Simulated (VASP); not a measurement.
# GaAs (Imm2) in VASP: relaxation of the atoms with LDA

Aim: the relaxation of the atoms of GaAs with LDA.

Program: VASP 6.6.1. These are calculated values, not measurements. Logs are shortened: lines on timing, memory, paths and dates and some standing lists are left out, and cuts for length are marked.

## Step 1: The cell of the first run

The structure is orthorhombic, space group Imm2 (No. 44). The conventional cell has a = 3.958 Å, b = 4.001 Å, c = 5.585 Å, α = 90.00°, β = 90.00°, γ = 90.00°. Within 3.2 Å of Ga (site symmetry mm2) lie 4 As at 2.43 Å. Within 3.2 Å of As (site symmetry mm2) lie 4 Ga at 2.43 Å.

## Step 2: Relaxation of the atoms, LDA (strained cell)

Input file INCAR:

```
PREC = Accurate
ENCUT = 450
EDIFF = 1E-7
ISMEAR = 0
SIGMA = 0.01
LREAL = False
LASPH = True
NELM = 120
ALGO = Normal
ISIF = 2
LWAVE = False
LCHARG = False
GGA = CA
IBRION = 2
NSW = 60
EDIFFG = -0.002
GGA_COMPAT = False
NELMIN = 4
```

Input file KPOINTS:

```
regular mesh
0
Gamma
  10 10 10
```

Input file POSCAR:

```
GaAs
1.0
    0.0152107313      2.8140876844      2.7926206831
    2.8140876844      0.0152107313      2.7926206831
    2.8292984156      2.8292984156      0.0000000000
Ga As
1 1
Direct
    0.0008695737      0.0008695737     -0.0008695737
    0.2491304263      0.2491304263      0.2508695737
```

Potentials or basis: VASP PAW LDA potentials, release 64 (Ga_d, As).

The run is started by

```
> cat potpaw_LDA.64/Ga_d/POTCAR potpaw_LDA.64/As/POTCAR > POTCAR
> mpirun -np 1 vasp_std > vasp.out
```

OUTCAR:

```text
PREC = Accurate
   ENCUT = 450
   EDIFF = 1E-7
   ISMEAR = 0
   LREAL = False
   LASPH = True
   NELM = 120
   ISIF = 2
   GGA = CA
   IBRION = 2
   NSW = 60
   EDIFFG = -0.002
   NELMIN = 4

 ion  position               nearest neighbor table
   1  0.001  0.001  0.999-   2 2.43   2 2.43   2 2.43   2 2.43
   2  0.249  0.249  0.251-   1 2.43   1 2.43   1 2.43   1 2.43

  LATTYP: Found a body centered orthorhombic cell.
 ALAT       =     3.9582097465
 B/A-ratio  =     1.0108691675
 C/A-ratio  =     1.4110524009

  Lattice vectors:

 A1 = (   2.8140876843,   0.0152107312,  -2.7926206831)
 A2 = (  -2.8140876844,  -0.0152107313,  -2.7926206831)
 A3 = (   0.0152107313,   2.8140876844,   2.7926206831)

Analysis of symmetry for initial positions (statically):
=====================================================================
 Subroutine PRICEL returns:
 Original cell was already a primitive cell.

 Routine SETGRP: Setting up the symmetry group for a
 body centered orthorhombic supercell.

 Subroutine GETGRP returns: Found  4 space group operations
 (whereof  4 operations were pure point group operations)
 out of a pool of  8 trial point group operations.

The static configuration has the point symmetry C_2v.

Analysis of symmetry for dynamics (positions and initial velocities):
=====================================================================
 Subroutine PRICEL returns:
 Original cell was already a primitive cell.

 Routine SETGRP: Setting up the symmetry group for a
 body centered orthorhombic supercell.

 Subroutine GETGRP returns: Found  4 space group operations
 (whereof  4 operations were pure point group operations)
 out of a pool of  8 trial point group operations.

The dynamic configuration has the point symmetry C_2v.

 Subroutine INISYM returns: Found  4 space group operations
 (whereof  4 operations are pure point group operations),
 and found     1 'primitive' translations

----------------------------------------------------------------------------------------

                                     Primitive cell

  volume of cell :      44.2287

  direct lattice vectors                    reciprocal lattice vectors
     0.015210731  2.814087684  2.792620683    -0.178643080  0.178643080  0.179043292
     2.814087684  0.015210731  2.792620683     0.178643080 -0.178643080  0.179043292
     2.829298416  2.829298416  0.000000000     0.176722256  0.176722256 -0.179043292

  length of vectors
     3.964599745  3.964599745  4.001232191     0.309650126  0.309650126  0.307437818

  position of ions in fractional coordinates (direct lattice)
     0.000869574  0.000869574  0.999130426
     0.249130426  0.249130426  0.250869574

  ion indices of the primitive-cell ions
   primitive index   ion index
                 1           1
                 2           2

----------------------------------------------------------------------------------------

 KPOINTS: regular mesh

Automatic generation of k-mesh.
 Grid dimensions read from file:
 generate k-points for:   10   10   10

 Generating k-lattice:

  Cartesian coordinates                     Fractional coordinates (reciprocal lattice)
    -0.017864308  0.017864308  0.017904329     0.100000000  0.000000000  0.000000000
     0.017864308 -0.017864308  0.017904329     0.000000000  0.100000000  0.000000000
     0.017672226  0.017672226 -0.017904329     0.000000000  0.000000000  0.100000000

  Length of vectors
     0.030965013  0.030965013  0.030743782

  Shift w.r.t. Gamma in fractional coordinates (k-lattice)
     0.000000000  0.000000000  0.000000000

 Subroutine IBZKPT returns following result:
 ===========================================

 Found    171 irreducible k-points:

 Following reciprocal coordinates:
            Coordinates               Weight
  0.000000  0.000000  0.000000      1.000000
  0.100000  0.000000  0.000000      4.000000
  0.200000  0.000000  0.000000      4.000000
  0.300000  0.000000  0.000000      4.000000
  0.400000 -0.000000  0.000000      4.000000
  0.500000  0.000000  0.000000      2.000000
[... 16 lines left out ...]
  0.300000  0.300000  0.000000      2.000000
  0.400000  0.300000  0.000000      4.000000
 [... further k-points ...]
   k-points           NKPTS =    171   k-points in BZ     NKDIM =    171   number of bands    NBANDS=     13
   number of dos      NEDOS =    301   number of ions     NIONS =      2
   total plane-waves  NPLWV =  21952
   dimension x,y,z NGX =    28 NGY =   28 NGZ =   28
   dimension x,y,z NGXF=    56 NGYF=   56 NGZF=   56
   ions per type =               1   1
   NGX,Y,Z   is equivalent  to a cutoff of  11.74, 11.74, 11.63 a.u.
   NGXF,Y,Z  is equivalent  to a cutoff of  23.48, 23.48, 23.27 a.u.
 SYSTEM =  unknown system
   PREC   = accura    normal or accurate (medium, high low for compatibility)
   ISTART =      0    job   : 0-new  1-cont  2-samecut
   ICHARG =      2    charge: 1-file 2-atom 10-const
   ISPIN  =      1    spin polarized calculation?
   LNONCOLLINEAR =      F non collinear calculations
   LSORBIT =      F    spin-orbit coupling
   LASPH  =      T    aspherical Exc in radial PAW
   ENCUT  =  450.0 eV  33.07 Ry    5.75 a.u.   6.86  6.86  6.92*2*pi/ulx,y,z
   NELM   =    120;   NELMIN=  4; NELMDL= -5     # of ELM steps
   EDIFF  = 0.1E-06   stopping-criterion for ELM
   LREAL  =      F    real-space projection
   EDIFFG = -.2E-02   stopping-criterion for IOM
   NSW    =     60    number of steps for IOM
   IBRION =      2    ionic relax: 0-MD 1-quasi-New 2-CG
   NFREE  =      1    steps in history (QN), initial steepest desc. (CG)
   ISIF   =      2    stress and relaxation
   ISYM   =      2    0-nonsym 1-usesym 2-fastsym
   POTIM  = 0.5000    time-step for ionic-motion
   TEBEG  =    0.0;   TEEND  =   0.0 temperature during run
   PSTRESS=    0.0 pullay stress
   NELECT =      18.0000    total number of electrons
   NUPDOWN=      -1.0000    fix difference up-down
   EMIN   =  10.00;   EMAX   =-10.00  energy-range for DOS
   EFERMI =   0.00;   METHOD = LEGACY
   ISMEAR =     0;   SIGMA  =   0.01  broadening in eV -4-tet -1-fermi 0-gaus
   EFERMI_NEDOS =   21; number of points for ismear=-14 and -15
   IALGO  =     38    algorithm
   IMIX   =      4    mixing-type and parameters
     AMIX     =   0.40;   BMIX     =  1.00
     AMIX_MAG =   1.60;   BMIX_MAG =  1.00
  volume/ion in A,a.u.               =      22.11       149.24
  Fermi-wavevector in a.u.,A,eV,Ry     =   1.213196  2.292607 20.025648  1.471844
  Thomas-Fermi vector in A             =   2.348655
   LORBIT       =      0    0 simple, 1 ext, 2 COOP (PROOUT), +10 PAW based schemes
   GGA     = CA    functional components
   LHFCALC =     F    Hartree Fock is set to
   AEXX    =    0.0000 exact exchange contribution
   IVDW    =     0    specifies the selected vdW correction
   LEPSILON=     F    determine dielectric tensor
   LRPA    =     F    only Hartree local field effects (RPA)
 conjugate gradient relaxation of ions
 non-spin polarized calculation
 Gauss-broadening in eV      SIGMA  =   0.01
  energy-cutoff  :      450.00
  volume of cell :       44.23
 maximum number of plane-waves:       974
   NGX = 13   NGY = 13   NGZ = 13

--------------------------------------- Ionic step        1  -------------------------------------------

 number of electron      17.9999987 magnetization

 Free energy of the ion-electron system (eV)
  ---------------------------------------------------
  ext. energy  EPLUGINS =         0.00000000
  ---------------------------------------------------
  free energy    TOTEN  =        -9.63948794 eV

  energy without entropy =       -9.63948794  energy(sigma->0) =       -9.63948794

------------------------ aborting loop because EDIFF is reached ----------------------------------------

  FORCE on cell =-STRESS in cart. coord.  units (eV):
  Direction    XX          YY          ZZ          XY          YZ          ZX
  --------------------------------------------------------------------------------------
  -------------------------------------------------------------------------------------
  Total       -0.0943098     -0.0943098      0.0357795     -0.1629448      0.0000000      0.0000000
  in kB       -3.4163556     -3.4163556      1.2961065     -5.9026446      0.0000000      0.0000000
  external PRESSURE =      -1.8455349 kB  Pullay stress =       0.0000000 kB

 VOLUME and BASIS-vectors are now :
 -----------------------------------------------------------------------------
  energy-cutoff  :      450.00
  volume of cell :       44.23
      direct lattice vectors                 reciprocal lattice vectors
     0.015210731  2.814087684  2.792620683    -0.178643080  0.178643080  0.179043292
     2.814087684  0.015210731  2.792620683     0.178643080 -0.178643080  0.179043292
     2.829298416  2.829298416  0.000000000     0.176722256  0.176722256 -0.179043292

 POSITION                                       TOTAL-FORCE (eV/Angst)
 -----------------------------------------------------------------------------------
      2.82930      2.82930      0.00486        -0.000000     -0.000000     -0.010980
      1.41465      1.41465      1.39145         0.000000      0.000000      0.010980
 -----------------------------------------------------------------------------------
    total drift:                                0.000001      0.000001      0.000098

  FREE ENERGIE OF THE ION-ELECTRON SYSTEM (eV)
  ---------------------------------------------------
  free  energy   TOTEN  =        -9.6394879374 eV

  energy  without entropy=       -9.6394879374  energy(sigma->0) =       -9.63948794

--------------------------------------- Ionic step        2  -------------------------------------------

 number of electron      17.9999987 magnetization

 Free energy of the ion-electron system (eV)
  ---------------------------------------------------
  ext. energy  EPLUGINS =         0.00000000
  ---------------------------------------------------
  free energy    TOTEN  =        -9.63949426 eV

  energy without entropy =       -9.63949426  energy(sigma->0) =       -9.63949426

 E-fermi :   4.0973     XC(G=0): -10.0066

 val. band max:        4.0341889081   @ k =   0.0000   0.0000   0.0000
 cond. band min:       4.4958843571   @ k =   0.0000   0.0000   0.0000
 fundamental gap:      0.4616954490
 Fermi energy:         4.0972941651

 k-point     1 :       0.0000    0.0000    0.0000
  band No.  band energies     occupation
      1     -10.9631      2.00000
      2     -10.9630      2.00000
      3     -10.9613      2.00000
      4     -10.8796      2.00000
      5     -10.8786      2.00000
      6      -8.9129      2.00000
      7       3.9486      2.00000
      8       4.0329      2.00000
      9       4.0342      2.00000
     10       4.4959      0.00000
     11       7.6346      0.00000
     12       7.6748      0.00000
     13       7.7509      0.00000

 k-point     2 :       0.1000    0.0000    0.0000
  band No.  band energies     occupation
      1     -10.9722      2.00000
      2     -10.9605      2.00000
      3     -10.9593      2.00000
      4     -10.8798      2.00000
      5     -10.8788      2.00000
      6      -8.7908      2.00000
      7       2.4846      2.00000
      8       3.7796      2.00000
      9       3.8661      2.00000
     10       5.4468      0.00000
     11       7.8811      0.00000
     12       7.9433      0.00000
     13       7.9783      0.00000
[... 321 lines left out ...]
 k-point    23 :       0.3000    0.3000    0.0000
  band No.  band energies     occupation
      1     -11.0457      2.00000
      2     -10.9299      2.00000
      3     -10.9287      2.00000
      4     -10.8971      2.00000
      5     -10.8695      2.00000
      6      -7.5663      2.00000
      7      -0.9244      2.00000
      8       1.8122      2.00000
      9       1.9344      2.00000
     10       5.5392      0.00000
     11       6.8474      0.00000
     12      11.4686      0.00000
     13      11.4857      0.00000

 k-point    24 :       0.4000    0.3000    0.0000
  band No.  band energies     occupation
      1     -11.0586      2.00000
      2     -10.9252      2.00000
      3     -10.9223      2.00000
      4     -10.8993      2.00000
      5     -10.8682      2.00000
      6      -7.1062      2.00000
      7      -1.7421      2.00000
      8       1.3498      2.00000
      9       1.5886      2.00000
     10       5.6453      0.00000
     11       6.8078      0.00000
     12      11.3064      0.00000
     13      11.9481      0.00000

 [... further k-points ...]
[... 5 lines left out ...]
  --------------------------------------------------------------------------------------
  -------------------------------------------------------------------------------------
  Total       -0.0951088     -0.0951088      0.0351578     -0.1708085      0.0000000      0.0000000
  in kB       -3.4452974     -3.4452974      1.2735849     -6.1875039      0.0000000      0.0000000
  external PRESSURE =      -1.8723366 kB  Pullay stress =       0.0000000 kB

 VOLUME and BASIS-vectors are now :
 -----------------------------------------------------------------------------
  energy-cutoff  :      450.00
  volume of cell :       44.23
      direct lattice vectors                 reciprocal lattice vectors
     0.015210731  2.814087684  2.792620683    -0.178643080  0.178643080  0.179043292
     2.814087684  0.015210731  2.792620683     0.178643080 -0.178643080  0.179043292
     2.829298416  2.829298416  0.000000000     0.176722256  0.176722256 -0.179043292

 POSITION                                       TOTAL-FORCE (eV/Angst)
 -----------------------------------------------------------------------------------
      2.82930      2.82930      0.00433        -0.000000     -0.000000     -0.000809
      1.41465      1.41465      1.39198         0.000000      0.000000      0.000809
 -----------------------------------------------------------------------------------
    total drift:                                0.000001      0.000001      0.000180

  FREE ENERGIE OF THE ION-ELECTRON SYSTEM (eV)
  ---------------------------------------------------
  free  energy   TOTEN  =        -9.6394942570 eV

  energy  without entropy=       -9.6394942570  energy(sigma->0) =       -9.63949426

 reached required accuracy - stopping structural energy minimisation
```

It took 2.7 min on 1 thread of Intel Xeon 8259CL, shared host; peak memory 0.21 GiB.

What came out:

```yaml
Free_energy: -9.6395 eV
Energy_gained_by_relaxing: 0.0 meV/atom
Ionic_steps: 2
Pressure_after_relaxing: -0.2 GPa
Band_gap_on_the_k_mesh: 0.46 eV
```

Stress tensor (GPa, compression positive):
```
-0.34 -0.62  0.00
-0.62 -0.34  0.00
 0.00  0.00  0.13
```

Final structure:
```
Ga As
1.0
     0.01521    2.81409    2.79262
     2.81409    0.01521    2.79262
     2.82930    2.82930    0.00000
Ga As
1 1
Cartesian
  2.8293 2.8293 0.0043
  1.4146 1.4146 1.3920
```

Levels at points of the mesh, in eV from the valence-band top:
| k point | band 5 | band 6 | band 7 | band 8 | band 9 | band 10 | band 11 | band 12 | band 13 |
| --- | --- | --- | --- | --- | --- | --- | --- | --- | --- |
| (0.00, 0.00, 0.00) | -14.91 | -12.95 | -0.09 | 0.00 | 0.00 | 0.46 | 3.60 | 3.64 | 3.72 |
| (0.50, 0.00, 0.00) | -14.91 | -11.09 | -6.83 | -1.28 | -1.19 | 0.84 | 4.49 | 4.58 | 7.53 |
| (0.50, 0.50, 0.00) | -14.90 | -10.33 | -6.97 | -2.89 | -2.76 | 1.21 | 1.50 | 10.16 | 10.21 |
| (0.00, 0.00, 0.50) | -14.91 | -11.14 | -6.85 | -1.19 | -1.17 | 0.95 | 4.58 | 4.60 | 7.59 |
| (0.50, 0.00, 0.50) | -14.90 | -10.36 | -7.02 | -2.78 | -2.77 | 1.29 | 1.54 | 10.13 | 10.20 |

Caveat: the cell differs from its parent crystal (strained cell); semilocal functionals underestimate gaps, and a narrow one can read as zero. A k mesh can miss the band edges.
